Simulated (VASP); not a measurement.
Mg32Si13Ge3:

```
Mg Si Ge
1.0
    12.66430    0.00000    0.00000
     0.00000   12.66430    0.00000
     0.00000    0.00000   12.66430
Mg Si Ge
64 26 6
Cartesian
  4.7372 1.6015 1.5624
  4.7587 1.6068 7.9169
  4.7566 7.9267 1.5596
  4.7445 7.9269 7.8906
  11.0789 1.5859 1.5801
  11.0445 1.5624 7.9071
  11.0969 7.9224 1.5719
  11.0503 7.9420 7.9228
  1.6082 4.7155 1.5953
  1.5700 4.7928 7.9434
  1.5935 11.0488 1.5820
  1.5848 11.1000 7.9041
  7.9476 4.7739 1.5942
  7.9410 4.7786 7.8938
  7.9191 11.0768 1.6162
  7.9382 11.0694 7.9365
  1.5620 1.5626 4.7406
  1.5714 1.5629 11.0858
  1.6146 7.9454 4.7598
  1.5976 7.9270 11.0718
  7.9422 1.5685 4.7680
  7.9303 1.6047 11.1123
  7.9308 7.9096 4.7179
  7.9088 7.8876 11.0469
  1.6059 1.5896 1.5982
  1.5960 1.5816 7.9014
  1.5648 7.9041 1.5612
  1.6040 7.9228 7.9173
  7.9634 1.5740 1.5942
  7.9178 1.5628 7.9109
  7.9327 7.9340 1.6114
  7.9493 7.9397 7.8933
  4.7820 4.7473 4.7263
  4.7394 4.7495 11.0883
  4.7437 11.0961 4.7414
  4.7502 11.0622 11.1219
  11.0769 4.7487 4.7538
  11.1107 4.7480 11.0490
  11.0493 11.1027 4.7428
  11.0807 11.0992 11.0921
  4.7323 4.8021 1.5744
  4.7672 4.7490 7.9322
  4.7447 11.1188 1.5910
  4.7538 11.0643 7.9197
  11.0739 4.7338 1.5480
  11.0799 4.7775 7.8757
  11.0739 11.0545 1.5503
  11.1275 11.1486 7.8953
  4.7517 1.5840 4.7673
  4.7636 1.6042 11.0790
  4.7166 7.9037 4.7562
  4.6994 7.8718 11.0615
  11.0616 1.5778 4.7465
  11.0801 1.5867 11.0566
  11.1065 7.9085 4.7395
  11.0558 7.9178 11.0961
  1.6275 4.7409 4.7541
  1.5827 4.7753 11.0893
  1.6001 11.0826 4.7351
  1.5965 11.1016 11.1005
  7.9084 4.7505 4.7297
  7.8751 4.7541 11.0792
  7.8858 11.0630 4.7460
  7.9011 11.0989 11.0767
  0.0067 0.0091 12.6585
  0.0140 0.0198 6.3435
  0.0237 6.3451 0.0085
  0.0437 6.3444 6.3129
  6.3286 0.0556 12.6628
  6.3184 12.6541 6.3529
  6.3345 6.2999 12.6044
  6.3236 6.3507 6.3457
  3.1743 3.1794 12.6465
  3.1725 3.1609 6.3456
  3.1478 9.4893 0.0077
  3.1776 9.4841 6.3413
  9.5341 3.1753 0.0111
  9.5200 3.1623 6.3458
  9.5431 9.5387 12.6498
  9.5081 9.4908 6.3496
  3.1652 6.3376 3.1656
  9.5022 0.0075 3.1789
  12.6564 3.1336 3.1530
  0.0258 3.1630 9.4881
  0.0048 9.5195 3.1481
  0.0059 9.4734 9.5071
  6.3070 3.1531 3.1995
  6.3408 3.1291 9.5036
  6.3243 9.4654 3.1464
  6.3046 9.4824 9.5144
  3.1687 12.6477 3.1341
  3.1870 12.6366 9.5221
  3.1839 6.3296 9.5056
  9.5042 12.6159 9.4688
  9.4759 6.3188 3.1850
  9.4804 6.3449 9.5096
```

* Program: VASP 6.6.1
* Task: relaxation of volume and atoms at fixed shape
* Functional: PBEsol
* Potentials or basis: VASP PAW PBE potentials, release 64 (Mg, Si, Ge_d)
* Cutoff: 600 eV
* k mesh: 1 × 1 × 1, shifted
* Occupations: fermi-dirac, width 0.05 eV
* Spin: no spin polarisation

At the start: pressure 0.0 GPa; volume 21.16 Å³/atom.

**Question.** Where does the relaxation end?

**Answer.** Over 8 steps the energy falls by 3.5 meV/atom; space group P2_1 (No. 4, to 0.1 Å) before, P4/mmm (No. 123, to 0.1 Å).

The path:
| step | energy change (eV) | largest force (eV/Å) | pressure (GPa) | volume (Å³) |
| --- | --- | --- | --- | --- |
| 1 | 0.0000 | 0.5209 | 0.04 | 2031.16 |
| 2 | -0.1851 | 0.3008 | -0.03 | 2032.61 |
| 3 | -0.2890 | 0.1475 | -0.11 | 2034.77 |
| 4 | -0.3119 | 0.1074 | 0.04 | 2029.48 |
| 5 | -0.3215 | 0.0617 | 0.22 | 2023.07 |
| 6 | -0.3339 | 0.0498 | -0.01 | 2031.03 |
| 7 | -0.3341 | 0.0508 | -0.03 | 2031.96 |
| 8 | -0.3374 | 0.0274 | -0.02 | 2031.39 |

Final structure:
```cif
data_structure
_symmetry_space_group_name_H-M 'P 1'
_symmetry_Int_Tables_number 1
_cell_length_a 12.6648
_cell_length_b 12.6648
_cell_length_c 12.6648
_cell_angle_alpha 90.000
_cell_angle_beta 90.000
_cell_angle_gamma 90.000
_cell_volume 2031.39
loop_
_atom_site_label
_atom_site_type_symbol
_atom_site_fract_x
_atom_site_fract_y
_atom_site_fract_z
_atom_site_occupancy
Mg1 Mg 0.37570 0.12624 0.12484 1
Mg2 Mg 0.37558 0.12501 0.62486 1
Mg3 Mg 0.37513 0.62515 0.12480 1
Mg4 Mg 0.37538 0.62514 0.62447 1
Mg5 Mg 0.87519 0.12475 0.12487 1
Mg6 Mg 0.87545 0.12583 0.62433 1
Mg7 Mg 0.87527 0.62545 0.12452 1
Mg8 Mg 0.87579 0.62577 0.62455 1
Mg9 Mg 0.12525 0.37512 0.12533 1
Mg10 Mg 0.12529 0.37503 0.62435 1
Mg11 Mg 0.12493 0.87468 0.12479 1
Mg12 Mg 0.12545 0.87524 0.62476 1
Mg13 Mg 0.62507 0.37486 0.12444 1
Mg14 Mg 0.62517 0.37484 0.62449 1
Mg15 Mg 0.62514 0.87532 0.12525 1
Mg16 Mg 0.62537 0.87439 0.62496 1
Mg17 Mg 0.12531 0.12556 0.37512 1
Mg18 Mg 0.12507 0.12565 0.87497 1
Mg19 Mg 0.12563 0.62521 0.37452 1
Mg20 Mg 0.12461 0.62529 0.87511 1
Mg21 Mg 0.62496 0.12445 0.37531 1
Mg22 Mg 0.62556 0.12528 0.87547 1
Mg23 Mg 0.62536 0.62514 0.37473 1
Mg24 Mg 0.62462 0.62542 0.87500 1
Mg25 Mg 0.12500 0.12501 0.12447 1
Mg26 Mg 0.12517 0.12554 0.62473 1
Mg27 Mg 0.12532 0.62457 0.12510 1
Mg28 Mg 0.12511 0.62589 0.62443 1
Mg29 Mg 0.62594 0.12542 0.12562 1
Mg30 Mg 0.62514 0.12491 0.62494 1
Mg31 Mg 0.62518 0.62525 0.12435 1
Mg32 Mg 0.62509 0.62551 0.62439 1
Mg33 Mg 0.37520 0.37516 0.37486 1
Mg34 Mg 0.37556 0.37446 0.87487 1
Mg35 Mg 0.37518 0.87472 0.37517 1
Mg36 Mg 0.37572 0.87474 0.87602 1
Mg37 Mg 0.87602 0.37490 0.37481 1
Mg38 Mg 0.87560 0.37497 0.87451 1
Mg39 Mg 0.87514 0.87545 0.37457 1
Mg40 Mg 0.87522 0.87489 0.87500 1
Mg41 Mg 0.37536 0.37558 0.12486 1
Mg42 Mg 0.37592 0.37493 0.62443 1
Mg43 Mg 0.37557 0.87530 0.12489 1
Mg44 Mg 0.37569 0.87468 0.62533 1
Mg45 Mg 0.87585 0.37474 0.12441 1
Mg46 Mg 0.87583 0.37535 0.62392 1
Mg47 Mg 0.87482 0.87526 0.12490 1
Mg48 Mg 0.87581 0.87512 0.62438 1
Mg49 Mg 0.37545 0.12519 0.37531 1
Mg50 Mg 0.37587 0.12509 0.87534 1
Mg51 Mg 0.37518 0.62499 0.37456 1
Mg52 Mg 0.37497 0.62479 0.87505 1
Mg53 Mg 0.87485 0.12513 0.37470 1
Mg54 Mg 0.87569 0.12543 0.87489 1
Mg55 Mg 0.87568 0.62541 0.37512 1
Mg56 Mg 0.87510 0.62552 0.87523 1
Mg57 Mg 0.12566 0.37525 0.37497 1
Mg58 Mg 0.12503 0.37480 0.87526 1
Mg59 Mg 0.12465 0.87510 0.37502 1
Mg60 Mg 0.12511 0.87473 0.87535 1
Mg61 Mg 0.62527 0.37466 0.37492 1
Mg62 Mg 0.62535 0.37486 0.87500 1
Mg63 Mg 0.62483 0.87475 0.37502 1
Mg64 Mg 0.62469 0.87517 0.87554 1
Si1 Si 0.00023 0.00001 0.99974 1
Si2 Si 0.00029 0.00037 0.49983 1
Si3 Si 0.00029 0.50012 0.99975 1
Si4 Si 0.00065 0.50049 0.49973 1
Si5 Si 0.50051 0.00054 0.00042 1
Si6 Si 0.50018 0.99978 0.50020 1
Si7 Si 0.50018 0.50003 0.99985 1
Si8 Si 0.50035 0.50017 0.49957 1
Si9 Si 0.25014 0.25025 0.00003 1
Si10 Si 0.25058 0.25019 0.49999 1
Si11 Si 0.25008 0.74997 0.00003 1
Si12 Si 0.25025 0.75025 0.49986 1
Si13 Si 0.75063 0.25018 0.99990 1
Si14 Si 0.75007 0.25012 0.49965 1
Si15 Si 0.74997 0.75031 0.99985 1
Si16 Si 0.75045 0.75027 0.49972 1
Si17 Si 0.25036 0.49991 0.24989 1
Si18 Si 0.75004 0.99995 0.25010 1
Si19 Si 0.00046 0.24996 0.24992 1
Si20 Si 0.00031 0.25026 0.74954 1
Si21 Si 0.00016 0.75006 0.24967 1
Si22 Si 0.00029 0.75049 0.74998 1
Si23 Si 0.50033 0.25028 0.25002 1
Si24 Si 0.50042 0.25004 0.74983 1
Si25 Si 0.50011 0.74997 0.24982 1
Si26 Si 0.50006 0.74996 0.75009 1
Ge1 Ge 0.25037 0.00036 0.24977 1
Ge2 Ge 0.25041 0.00008 0.75041 1
Ge3 Ge 0.25005 0.50002 0.74969 1
Ge4 Ge 0.75033 0.99999 0.74994 1
Ge5 Ge 0.75060 0.49993 0.24968 1
Ge6 Ge 0.75034 0.50042 0.74947 1
```

Caveat: the PAW data sets were made with another functional, which shifts forces and pressure a little.

Run time: the PBEsol cell relaxation behind this (96 atoms in its input) took 27 min of wall time on one NVIDIA H100 GPU, with one MPI rank of AMD EPYC 7R13 (Zen 3). Command: `mpirun -np 1 vasp_std > vasp.out`. The host and GPU were shared, so the time is rough.
